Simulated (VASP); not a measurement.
# P (Cmmm) in VASP: relaxation of cell and atoms with PBE

Aim: the relaxation of cell and atoms of P with PBE.

All numbers are computed with VASP 6.6.1; they aren't measurements. Logs are shortened: lines on timing, memory, paths and dates and some standing lists are left out, and cuts for length are marked.

**1. The cell of the first run**

It takes space group Cmmm (No. 65, orthorhombic). The conventional cell has a = 5.019 Å, b = 8.187 Å, c = 5.978 Å, α = 90.00°, β = 90.00°, γ = 90.00°. P (site symmetry 2) has 5 P at 2.16 to 2.63 Å within 2.9 Å. Within 3.5 Å of P (site symmetry mmm) lie 8 P at 2.63 Å.

**2. Relaxation of cell and atoms, PBE**

INCAR

```
  PREC = Accurate
  ENCUT = 600
  EDIFF = 1E-6
  ISMEAR = 0
  SIGMA = 0.1
  LREAL = F
  LASPH = T
  NELM = 60
  ALGO = Normal
  ISIF = 3
  LWAVE = F
  LCHARG = F
  GGA = PE
  IBRION = 2
  NSW = 100
  EDIFFG = -0.01
```

KPOINTS

```
regular mesh
0
Gamma
  10 10 6
```

POSCAR

```
P
1.0
    2.5093497515     -4.0933404595      0.0000000000
    2.5093497515      4.0933404595      0.0000000000
    0.0000000000      0.0000000000      5.9775362454
P
5
Direct
    0.5000000000      0.0000000000      0.1808075261
    0.0000000000      0.5000000000      0.8191924739
    0.0000000000      0.5000000000      0.1808075261
    0.5000000000      0.0000000000      0.8191924739
    0.0000000000      0.0000000000      0.0000000000
```

Potentials or basis: VASP PAW PBE potentials, release 64 (P).

Run with:

```bash
$ cat potpaw_PBE.64/P/POTCAR > POTCAR
$ mpirun -np 1 vasp_std > vasp.out
```

OUTCAR:

```text
PREC = Accurate
   ENCUT = 600
   EDIFF = 1E-6
   ISMEAR = 0
   LREAL = F
   LASPH = T
   NELM = 60
   ISIF = 3
   GGA = PE
   IBRION = 2
   NSW = 100
   EDIFFG = -0.01

 ion  position               nearest neighbor table
   1  0.500  0.000  0.181-   4 2.16   3 2.51   3 2.51   5 2.63   5 2.63
   2  0.000  0.500  0.819-   3 2.16   4 2.51   4 2.51   5 2.63   5 2.63
   3  0.000  0.500  0.181-   2 2.16   1 2.51   1 2.51   5 2.63   5 2.63
   4  0.500  0.000  0.819-   1 2.16   2 2.51   2 2.51   5 2.63   5 2.63
   5  0.000  0.000  0.000-   1 2.63   2 2.63   3 2.63   4 2.63   2 2.63   3 2.63   1 2.63   4 2.63

  LATTYP: Found a base centered orthorhombic cell.
 ALAT       =     5.0186995030
 B/A-ratio  =     1.6312355251
 C/A-ratio  =     1.1910528299

  Lattice vectors:

 A1 = (   2.5093497515,  -4.0933404595,   0.0000000000)
 A2 = (   2.5093497515,   4.0933404595,   0.0000000000)
 A3 = (   0.0000000000,   0.0000000000,   5.9775362454)

Analysis of symmetry for initial positions (statically):
=====================================================================
 Subroutine PRICEL returns:
 Original cell was already a primitive cell.

 Routine SETGRP: Setting up the symmetry group for a
 base centered orthorhombic supercell.

 Subroutine GETGRP returns: Found  8 space group operations
 (whereof  8 operations were pure point group operations)
 out of a pool of  8 trial point group operations.

The static configuration has the point symmetry D_2h.

Analysis of symmetry for dynamics (positions and initial velocities):
=====================================================================
 Subroutine PRICEL returns:
 Original cell was already a primitive cell.

 Routine SETGRP: Setting up the symmetry group for a
 base centered orthorhombic supercell.

 Subroutine GETGRP returns: Found  8 space group operations
 (whereof  8 operations were pure point group operations)
 out of a pool of  8 trial point group operations.

The dynamic configuration has the point symmetry D_2h.

 Subroutine INISYM returns: Found  8 space group operations
 (whereof  8 operations are pure point group operations),
 and found     1 'primitive' translations

----------------------------------------------------------------------------------------

                                     Primitive cell

  volume of cell :     122.7980

  direct lattice vectors                    reciprocal lattice vectors
     2.509349751 -4.093340460  0.000000000     0.199254807 -0.122149624  0.000000000
     2.509349751  4.093340460  0.000000000     0.199254807  0.122149624  0.000000000
     0.000000000  0.000000000  5.977536245     0.000000000  0.000000000  0.167293005

  length of vectors
     4.801278194  4.801278194  5.977536245     0.233715658  0.233715658  0.167293005

  position of ions in fractional coordinates (direct lattice)
     0.500000000  0.000000000  0.180807526
     0.000000000  0.500000000  0.819192474
     0.000000000  0.500000000  0.180807526
     0.500000000  0.000000000  0.819192474
     0.000000000  0.000000000  0.000000000

  ion indices of the primitive-cell ions
   primitive index   ion index
                 1           1
                 2           2
                 3           3
                 4           4
                 5           5

----------------------------------------------------------------------------------------

 KPOINTS: regular mesh

Automatic generation of k-mesh.
 Grid dimensions read from file:
 generate k-points for:   10   10    6

 Generating k-lattice:

  Cartesian coordinates                     Fractional coordinates (reciprocal lattice)
     0.019925481 -0.012214962  0.000000000     0.100000000  0.000000000  0.000000000
     0.019925481  0.012214962  0.000000000     0.000000000  0.100000000  0.000000000
     0.000000000  0.000000000  0.027882167     0.000000000  0.000000000  0.166666667

  Length of vectors
     0.023371566  0.023371566  0.027882167

  Shift w.r.t. Gamma in fractional coordinates (k-lattice)
     0.000000000  0.000000000  0.000000000

 Subroutine IBZKPT returns following result:
 ===========================================

 Found    124 irreducible k-points:

 Following reciprocal coordinates:
            Coordinates               Weight
  0.000000  0.000000  0.000000      1.000000
  0.100000 -0.000000  0.000000      4.000000
  0.200000 -0.000000  0.000000      4.000000
  0.300000 -0.000000  0.000000      4.000000
  0.400000 -0.000000  0.000000      4.000000
  0.500000 -0.000000  0.000000      2.000000
[... 16 lines left out ...]
  0.300000  0.300000  0.000000      2.000000
  0.400000  0.300000  0.000000      4.000000
 [... further k-points ...]
   k-points           NKPTS =    124   k-points in BZ     NKDIM =    124   number of bands    NBANDS=     16
   number of dos      NEDOS =    301   number of ions     NIONS =      5
   total plane-waves  NPLWV =  76800
   dimension x,y,z NGX =    40 NGY =   40 NGZ =   48
   dimension x,y,z NGXF=    80 NGYF=   80 NGZF=   96
   ions per type =               5
   NGX,Y,Z   is equivalent  to a cutoff of  13.85, 13.85, 13.35 a.u.
   NGXF,Y,Z  is equivalent  to a cutoff of  27.70, 27.70, 26.70 a.u.
 SYSTEM =  unknown system
   PREC   = accura    normal or accurate (medium, high low for compatibility)
   ISTART =      0    job   : 0-new  1-cont  2-samecut
   ICHARG =      2    charge: 1-file 2-atom 10-const
   ISPIN  =      1    spin polarized calculation?
   LNONCOLLINEAR =      F non collinear calculations
   LSORBIT =      F    spin-orbit coupling
   LASPH  =      T    aspherical Exc in radial PAW
   ENCUT  =  600.0 eV  44.10 Ry    6.64 a.u.   9.59  9.59 11.94*2*pi/ulx,y,z
   NELM   =     60;   NELMIN=  2; NELMDL= -5     # of ELM steps
   EDIFF  = 0.1E-05   stopping-criterion for ELM
   LREAL  =      F    real-space projection
   EDIFFG = -.1E-01   stopping-criterion for IOM
   NSW    =    100    number of steps for IOM
   IBRION =      2    ionic relax: 0-MD 1-quasi-New 2-CG
   NFREE  =      1    steps in history (QN), initial steepest desc. (CG)
   ISIF   =      3    stress and relaxation
   ISYM   =      2    0-nonsym 1-usesym 2-fastsym
   POTIM  = 0.5000    time-step for ionic-motion
   TEBEG  =    0.0;   TEEND  =   0.0 temperature during run
   PSTRESS=    0.0 pullay stress
   NELECT =      25.0000    total number of electrons
   NUPDOWN=      -1.0000    fix difference up-down
   EMIN   =  10.00;   EMAX   =-10.00  energy-range for DOS
   EFERMI =   0.00;   METHOD = LEGACY
   ISMEAR =     0;   SIGMA  =   0.10  broadening in eV -4-tet -1-fermi 0-gaus
   EFERMI_NEDOS =   21; number of points for ismear=-14 and -15
   IALGO  =     38    algorithm
   IMIX   =      4    mixing-type and parameters
     AMIX     =   0.40;   BMIX     =  1.00
     AMIX_MAG =   1.60;   BMIX_MAG =  1.00
  volume/ion in A,a.u.               =      24.56       165.74
  Fermi-wavevector in a.u.,A,eV,Ry     =   0.963070  1.819938 12.619449  0.927503
  Thomas-Fermi vector in A             =   2.092583
   LORBIT       =      0    0 simple, 1 ext, 2 COOP (PROOUT), +10 PAW based schemes
   GGA     = PE    functional components
   LHFCALC =     F    Hartree Fock is set to
   AEXX    =    0.0000 exact exchange contribution
   IVDW    =     0    specifies the selected vdW correction
   LEPSILON=     F    determine dielectric tensor
   LRPA    =     F    only Hartree local field effects (RPA)
 conjugate gradient relaxation of ions
 non-spin polarized calculation
 Gauss-broadening in eV      SIGMA  =   0.10
  energy-cutoff  :      600.00
  volume of cell :      122.80
 maximum number of plane-waves:      4120
 NGX is ok and might be reduce to    40

--------------------------------------- Ionic step        1  -------------------------------------------

 number of electron      25.0000003 magnetization

 Free energy of the ion-electron system (eV)
  ---------------------------------------------------
  ext. energy  EPLUGINS =         0.00000000
  ---------------------------------------------------
  free energy    TOTEN  =       -24.21507970 eV

  energy without entropy =      -24.19872143  energy(sigma->0) =      -24.20690056

------------------------ aborting loop because EDIFF is reached ----------------------------------------

  FORCE on cell =-STRESS in cart. coord.  units (eV):
  Direction    XX          YY          ZZ          XY          YZ          ZX
  --------------------------------------------------------------------------------------
  -------------------------------------------------------------------------------------
  Total       -0.5394449     -0.3581243     -1.0351666      0.0000000      0.0000000      0.0000000
  in kB       -7.0382778     -4.6725405    -13.5060873      0.0000000      0.0000000      0.0000000
  external PRESSURE =      -8.4056352 kB  Pullay stress =       0.0000000 kB
[... 141 lines left out ...]
  energy  without entropy=      -24.2048438411  energy(sigma->0) =      -24.21262112

--------------------------------------- Ionic step        5  -------------------------------------------

 number of electron      25.0000002 magnetization

 Free energy of the ion-electron system (eV)
  ---------------------------------------------------
  ext. energy  EPLUGINS =         0.00000000
  ---------------------------------------------------
  free energy    TOTEN  =       -24.22045780 eV

  energy without entropy =      -24.20485836  energy(sigma->0) =      -24.21265808

 E-fermi :   3.8028     XC(G=0):  -8.4018

 val. band max:        3.8019570936   @ k =   0.5000   0.3000   0.3333
 cond. band min:       3.8075911284   @ k =   0.5000   0.3000   0.5000
 fundamental gap:      0.0056340348
 Fermi energy:         3.8028090942

 k-point     1 :       0.0000    0.0000    0.0000
  band No.  band energies     occupation
      1     -11.4753      2.00000
      2      -6.5608      2.00000
      3      -6.4723      2.00000
      4      -4.4098      2.00000
      5      -4.1091      2.00000
      6      -1.4700      2.00000
[... 8 lines left out ...]
     15       6.2648      0.00000
     16       6.9557      0.00000
[... 420 lines left out ...]
  band No.  band energies     occupation
      1     -10.2233      2.00000
      2      -9.1651      2.00000
      3      -6.2213      2.00000
      4      -5.6748      2.00000
      5      -3.9455      2.00000
      6      -0.9034      2.00000
[... 8 lines left out ...]
     15       5.3061      0.00000
     16       6.1988      0.00000

 [... further k-points ...]

------------------------ aborting loop because EDIFF is reached ----------------------------------------

  FORCE on cell =-STRESS in cart. coord.  units (eV):
  Direction    XX          YY          ZZ          XY          YZ          ZX
  --------------------------------------------------------------------------------------
  -------------------------------------------------------------------------------------
  Total       -0.0220349     -0.0476003     -0.0496548     -0.0000000      0.0000000      0.0000000
  in kB       -0.2901457     -0.6267804     -0.6538335     -0.0000000      0.0000000      0.0000000
  external PRESSURE =      -0.5235866 kB  Pullay stress =       0.0000000 kB
[... 20 lines left out ...]
  FREE ENERGIE OF THE ION-ELECTRON SYSTEM (eV)
  ---------------------------------------------------
  free  energy   TOTEN  =       -24.2204578040 eV

  energy  without entropy=      -24.2048583573  energy(sigma->0) =      -24.21265808

 reached required accuracy - stopping structural energy minimisation
```

It took 11 min on 1 thread of Oxide Virtual Turin-like, shared host; peak memory 0.38 GiB.

Results:

| Item | Value |
| --- | --- |
| Free energy | -24.2205 eV |
| Relaxed volume | 24.34 Å³/atom |
| Relaxed cell | a = 4.791 Å, b = 4.791 Å, c = 5.951 Å, α = 90.00°, β = 90.00°, γ = 117.01° |
| Space group after relaxing (to 0.1 Å) | Cmmm (No. 65) |
| Energy gained by relaxing | 1.1 meV/atom |
| Ionic steps | 5 |
| Pressure after relaxing | -0.1 GPa |
| Largest force after relaxing | 0.004 eV/Å |
| Band gap on the k mesh | zero (an odd number of electrons rules out a gap without spin polarisation) |

Forces in eV/Å, atoms in the order of the input:
```
P    0.000  0.000  0.004
P    0.000  0.000 -0.004
P    0.000  0.000  0.004
P    0.000  0.000 -0.004
P    0.000  0.000  0.000
```

The path:
```tsv
step	energy change (eV)	largest force (eV/Å)	pressure (GPa)	volume (Å³)
1	0.0000	0.2157	-0.84	122.80
2	0.0034	0.3371	1.00	120.52
3	-0.0053	0.0126	-0.05	121.78
4	-0.0053	0.0077	-0.06	121.80
5	-0.0054	0.0038	-0.05	121.68
```

Final structure:
```
P
1.0
     2.50263   -4.08485    0.00000
     2.50263    4.08485    0.00000
     0.00000    0.00000    5.95118
P
5
Direct
  0.50000 0.00000 0.18013
  0.00000 0.50000 0.81987
  0.00000 0.50000 0.18013
  0.50000 0.00000 0.81987
  0.00000 0.00000 0.00000
```

Caveat: this functional lacks dispersion, which binds layers or chains, so the pressure and a relaxed spacing across them are unreliable; an odd number of electrons without spin polarisation forces a metal; a magnetic or distorted state may lie lower.
